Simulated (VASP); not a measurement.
# C (Pm-3m) in VASP: further runs, part 2 of 2

VASP 6.6.1.

### 3 Single point, r2SCAN

This run uses another cell than the first one, of 11.42 Å³/atom.

The input, POSCAR:

```
C
1.0
    2.2520393339      0.0000000000      0.0000000000
    0.0000000000      2.2520393339      0.0000000000
    0.0000000000      0.0000000000      2.2520393339
C
1
Direct
    0.0000000000      0.0000000000      0.0000000000
```

The input, INCAR.step1:

```
PREC = Accurate ; ENCUT = 660
ISMEAR = 0 ; SIGMA = 0.1
LREAL = F ; LASPH = T
NELM = 120 ; NBANDS = 8
GGA = PE ; ALGO = Normal
EDIFF = 1E-5 ; LWAVE = T
LCHARG = F ; GGA_COMPAT = F
```

The input, INCAR.step2:

```
PREC = Accurate ; ENCUT = 660
EDIFF = 1E-6 ; ISMEAR = 0
SIGMA = 0.1 ; LREAL = F
LASPH = T ; NELM = 120
ALGO = Normal ; ISIF = 2
LWAVE = F ; LCHARG = F
METAGGA = R2SCAN ; LMIXTAU = T
NBANDS = 8 ; ISTART = 1
GGA_COMPAT = F
```

The input, KPOINTS:

```
regular mesh
0
Gamma
  8 8 8
```

Potentials or basis: VASP PAW PBE potentials, release 64 (C).

Command:

```
cat potpaw_PBE.64/C/POTCAR > POTCAR
cp INCAR.step1 INCAR
mpirun -np 1 vasp_std > vasp.out
cp INCAR.step2 INCAR
mpirun -np 1 vasp_std > vasp.out
```

OUTCAR:

```text
PREC = Accurate
   ENCUT = 660
   EDIFF = 1E-6
   ISMEAR = 0
   LREAL = F
   LASPH = T
   NELM = 120
   ISIF = 2
   METAGGA = R2SCAN
   ISTART = 1

 ion  position               nearest neighbor table
   1  0.000  0.000  0.000-

  LATTYP: Found a simple cubic cell.
 ALAT       =     2.2520393339

  Lattice vectors:

 A1 = (   2.2520393339,   0.0000000000,   0.0000000000)
 A2 = (   0.0000000000,   2.2520393339,   0.0000000000)
 A3 = (   0.0000000000,   0.0000000000,   2.2520393339)

Analysis of symmetry for initial positions (statically):
=====================================================================
 Subroutine PRICEL returns:
 Original cell was already a primitive cell.

 Routine SETGRP: Setting up the symmetry group for a
 simple cubic supercell.

 Subroutine GETGRP returns: Found 48 space group operations
 (whereof 48 operations were pure point group operations)
 out of a pool of 48 trial point group operations.

The static configuration has the point symmetry O_h .

Analysis of symmetry for dynamics (positions and initial velocities):
=====================================================================
 Subroutine PRICEL returns:
 Original cell was already a primitive cell.

 Routine SETGRP: Setting up the symmetry group for a
 simple cubic supercell.

 Subroutine GETGRP returns: Found 48 space group operations
 (whereof 48 operations were pure point group operations)
 out of a pool of 48 trial point group operations.

The dynamic configuration has the point symmetry O_h .

 Subroutine INISYM returns: Found 48 space group operations
 (whereof 48 operations are pure point group operations),
 and found     1 'primitive' translations

----------------------------------------------------------------------------------------

[... 110 lines left out ...]
     AMIX_MAG =   1.60;   BMIX_MAG =  1.00
  volume/ion in A,a.u.               =      11.42        77.08
  Fermi-wavevector in a.u.,A,eV,Ry     =   1.153946  2.180642 18.117404  1.331592
  Thomas-Fermi vector in A             =   2.290586
   LORBIT       =      0    0 simple, 1 ext, 2 COOP (PROOUT), +10 PAW based schemes
   METAGGA = R2SCAN    functional components
   LHFCALC =     F    Hartree Fock is set to
   AEXX    =    0.0000 exact exchange contribution
   IVDW    =     0    specifies the selected vdW correction
   LEPSILON=     F    determine dielectric tensor
   LRPA    =     F    only Hartree local field effects (RPA)
 non-spin polarized calculation
 Gauss-broadening in eV      SIGMA  =   0.10
  energy-cutoff  :      660.00
  volume of cell :       11.42
 maximum number of plane-waves:       466
 NGX is ok and might be reduce to    20
   NGX =  9   NGY =  9   NGZ =  9

 number of electron       4.0000000 magnetization

 Free energy of the ion-electron system (eV)
  ---------------------------------------------------
  ext. energy  EPLUGINS =         0.00000000
  ---------------------------------------------------
  free energy    TOTEN  =        -5.30963716 eV

  energy without entropy =       -5.30376066  energy(sigma->0) =       -5.30669891

 E-fermi :   2.1796     XC(G=0): -11.1549

 val. band max:        2.1018381323   @ k =   0.3750   0.3750   0.2500
 cond. band min:       2.2267585633   @ k =   0.2500   0.1250   0.0000
 fundamental gap:      0.1249204310
 Fermi energy:         2.1795739082

 k-point     1 :       0.0000    0.0000    0.0000
  band No.  band energies     occupation
      1     -12.5642      2.00000
      2       7.5145      0.00000
      3       7.5145      0.00000
      4       7.5145      0.00000
      5      20.3728      0.00000
      6      22.6633      0.00000
      7      22.6633      0.00000
      8      40.2562      0.00000
[... 243 lines left out ...]
 k-point    24 :       0.5000    0.3750    0.1250
  band No.  band energies     occupation
      1      -4.9164      2.00000
      2      -0.7582      2.00000
      3       1.6001      2.00000
      4       8.8100      0.00000
      5      13.9140      0.00000
      6      26.4663      0.00000
      7      27.6313      0.00000
      8      33.9992      0.00000

 [... further k-points ...]

------------------------ aborting loop because EDIFF is reached ----------------------------------------

  FORCE on cell =-STRESS in cart. coord.  units (eV):
  Direction    XX          YY          ZZ          XY          YZ          ZX
  --------------------------------------------------------------------------------------
  -------------------------------------------------------------------------------------
  Total       -3.2803765     -3.2803765     -3.2803765      0.0000000      0.0000000     -0.0000000
  in kB     -460.1573441   -460.1573441   -460.1573441      0.0000000      0.0000000     -0.0000000
  external PRESSURE =    -460.1573441 kB  Pullay stress =       0.0000000 kB

 VOLUME and BASIS-vectors are now :
 -----------------------------------------------------------------------------
  energy-cutoff  :      660.00
  volume of cell :       11.42
      direct lattice vectors                 reciprocal lattice vectors
     2.252039334  0.000000000  0.000000000     0.444041978  0.000000000  0.000000000
     0.000000000  2.252039334  0.000000000     0.000000000  0.444041978  0.000000000
     0.000000000  0.000000000  2.252039334     0.000000000  0.000000000  0.444041978

 POSITION                                       TOTAL-FORCE (eV/Angst)
 -----------------------------------------------------------------------------------
      0.00000      0.00000      0.00000         0.000000      0.000000      0.000000
 -----------------------------------------------------------------------------------
    total drift:                               -0.000000      0.000000      0.000000

  FREE ENERGIE OF THE ION-ELECTRON SYSTEM (eV)
  ---------------------------------------------------
  free  energy   TOTEN  =        -5.3096371567 eV

  energy  without entropy=       -5.3037606585  energy(sigma->0) =       -5.30669891
```

OUTCAR.step1:

```text
PREC = Accurate
   ENCUT = 660
   ISMEAR = 0
   LREAL = F
   LASPH = T
[... 480 lines left out ...]

 POSITION                                       TOTAL-FORCE (eV/Angst)
 -----------------------------------------------------------------------------------
      0.00000      0.00000      0.00000         0.000000      0.000000      0.000000
 -----------------------------------------------------------------------------------
    total drift:                               -0.000000      0.000000      0.000000

  FREE ENERGIE OF THE ION-ELECTRON SYSTEM (eV)
  ---------------------------------------------------
  free  energy   TOTEN  =        -4.7706782826 eV

  energy  without entropy=       -4.7644734406  energy(sigma->0) =       -4.76757586
```

OSZICAR.step1:

```text
N       E                     dE             d eps       ncg     rms          rms(c)
DAV:   1    -0.207122966656E+01   -0.20712E+01   -0.26538E+03   576   0.575E+02
DAV:   2    -0.474733885638E+01   -0.26761E+01   -0.25116E+01   752   0.353E+01
DAV:   3    -0.477158676993E+01   -0.24248E-01   -0.24161E-01   600   0.350E+00
DAV:   4    -0.477161919640E+01   -0.32426E-04   -0.32426E-04   920   0.126E-01
DAV:   5    -0.477161920126E+01   -0.48626E-08   -0.44576E-08   600   0.756E-04    0.872E-01
DAV:   6    -0.476904695263E+01    0.25722E-02   -0.97426E-03   600   0.530E-01    0.473E-01
DAV:   7    -0.477035708217E+01   -0.13101E-02   -0.11255E-02   592   0.580E-01    0.878E-02
DAV:   8    -0.477067630951E+01   -0.31923E-03   -0.39587E-04   600   0.132E-01    0.556E-03
DAV:   9    -0.477067828257E+01   -0.19731E-05   -0.26611E-06   768   0.116E-02
   1 F= -.47706783E+01 E0= -.47675759E+01  d E =-.620484E-02
```

It took 21 s on 1 thread of Intel Xeon 8481C, shared host; peak memory 0.12 GiB.

What came out:

```yaml
Free_energy: -5.3096 eV
Pressure: -46.0 GPa
Band_gap_on_the_k_mesh: zero (bands 2 and 3 overlap by 7.97 eV)
```

Caveat: the cell stands under tension; the PAW data sets were made with another functional, which shifts forces and pressure a little.

### 4 Single point, r2SCAN

This run uses another cell than the first one, of 5.42 Å³/atom.

The input, POSCAR:

```
C
1.0
    1.7560741914      0.0000000000      0.0000000000
    0.0000000000      1.7560741914      0.0000000000
    0.0000000000      0.0000000000      1.7560741914
C
1
Direct
    0.0000000000      0.0000000000      0.0000000000
```

The input, INCAR.step1:

```
  PREC = Accurate
  ENCUT = 660
  ISMEAR = 0
  SIGMA = 0.1
  LREAL = False
  LASPH = True
  NELM = 120
  NBANDS = 8
  GGA = PE
  ALGO = Normal
  EDIFF = 1E-5
  LWAVE = True
  LCHARG = False
  GGA_COMPAT = False
```

The input, INCAR.step2:

```
  PREC = Accurate
  ENCUT = 660
  EDIFF = 1E-6
  ISMEAR = 0
  SIGMA = 0.1
  LREAL = False
  LASPH = True
  NELM = 120
  ALGO = Normal
  ISIF = 2
  LWAVE = False
  LCHARG = True
  METAGGA = R2SCAN
  LMIXTAU = True
  LELF = True
  LVHAR = True
  NBANDS = 8
  ISTART = 1
  GGA_COMPAT = False
```

KPOINTS is that of step 3.

Command:

```
cat potpaw_PBE.64/C/POTCAR > POTCAR
cp INCAR.step1 INCAR
mpirun -np 1 vasp_std > vasp.out
cp INCAR.step2 INCAR
mpirun -np 1 vasp_std > vasp.out
```

It used 7.6 s of CPU time on 1 thread of Intel Xeon 8481C, with other jobs on the host.

Results (log left out):

```
Free energy            : -6.8864 eV
Pressure               : -0.2 GPa
Band gap on the k mesh : zero (bands 2 and 3 overlap by 13.31 eV)
```

Levels at points of the mesh, in eV from the Fermi level:
```csv
k point,band 1,band 2,band 3,band 4,band 5
"(0.00, 0.00, 0.00)",-24.08,10.00,10.00,10.00,26.58
"(0.50, 0.00, 0.00)",-14.03,-13.33,13.69,13.69,32.04
"(0.50, 0.50, 0.00)",-6.82,-6.82,-3.31,8.58,16.71
"(0.50, 0.50, 0.50)",-1.33,-1.33,-1.33,9.18,18.14
```

Caveat: the k points lie up to 0.45 Å⁻¹ apart, too coarse for converged energies and pressures of a metal; the PAW data sets were made with another functional, which shifts forces and pressure a little.

### 5 Summary

```tsv
cell	k mesh	gap on the mesh (eV)	pressure (GPa)
a = 1.777 Å, 1 atom	9 × 9 × 9	none	0.0
a = 2.252 Å, 1 atom	8 × 8 × 8	none	-46.0
a = 1.756 Å, 1 atom	8 × 8 × 8	none	-0.2
```

Alike in all rows: task single point; level r2SCAN; potentials or basis VASP PAW PBE potentials, release 64 (C); no spin polarisation; cutoff (eV) 660; smearing gaussian 0.1 eV.

Caveats: some runs use coarse meshes; the PAW data sets were made with another functional, which shifts forces and pressure a little; the cell stands under tension (at least some runs).

Absolute energies hang on the potentials; compare differences alone.

The gap in the log of VASP goes by the Fermi energy; the results here count the filled bands.